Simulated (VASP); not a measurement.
Write the native input for VASP 6.6.1 that does the following.

```
Task                   : single point
Functional             : PBEsol
Potentials or basis    : VASP PAW PBE potentials, release 64 (Co, Si)
Cutoff                 : 520 eV
k mesh                 : 10 × 10 × 8
Occupations            : gaussian, width 0.1 eV
Spin                   : no spin polarisation
Dipole correction      : no
Further INCAR settings : ALGO = Normal; EDIFF = 1e-07; NBANDS = 26
```

The structure of CoSi2 lies in POSCAR:

```
CoSi2
1.0
    2.6363320614      2.6363320614      0.0000000000
   -2.6363320614      2.6363320614      0.0000000000
    0.0000000000      0.0000000000      5.4718831702
Co Si
2 4
Direct
    0.0000000000      0.0000000000      0.0000000000
    0.5000000000      0.5000000000      0.5000000000
    0.0000000000      0.5000000000      0.7500000000
    0.5000000000      0.0000000000      0.7500000000
    0.5000000000      0.0000000000      0.2500000000
    0.0000000000      0.5000000000      0.2500000000
```

This cell differs from its parent crystal: uniaxial strain along c: +3.0 %.

One way to write it, as run:

INCAR

```
SYSTEM = CoSi2
PREC = Accurate ; ENCUT = 520
EDIFF = 1E-7 ; ISMEAR = 0
SIGMA = 0.1 ; LREAL = .False.
LASPH = .True. ; NELM = 100
ALGO = Normal ; ISIF = 2
LWAVE = .False. ; LCHARG = .False.
GGA = PS ; NBANDS = 26
```

KPOINTS

```
regular mesh
0
Gamma
  10 10 8
  0 0 0
```

Potentials or basis: VASP PAW PBE potentials, release 64 (Co, Si).

Launch:

```sh
$ cat potpaw_PBE.64/Co/POTCAR potpaw_PBE.64/Si/POTCAR > POTCAR
$ mpirun -np 1 vasp_std > vasp.out
```

It gave:

- Pressure: -2.5 GPa
- Band gap on the k mesh: zero (bands 17 and 18 overlap by 3.28 eV)

Caveat: the cell differs from its parent crystal (uniaxial strain along c: +3.0 %); the PAW data sets were made with another functional, which shifts forces and pressure a little; the run has no spin polarisation.

Wall time 120 s on 1 thread of AMD EPYC 9R45 96-Core Processor (Zen 5), with other jobs on the host, peak memory 0.26 GiB.
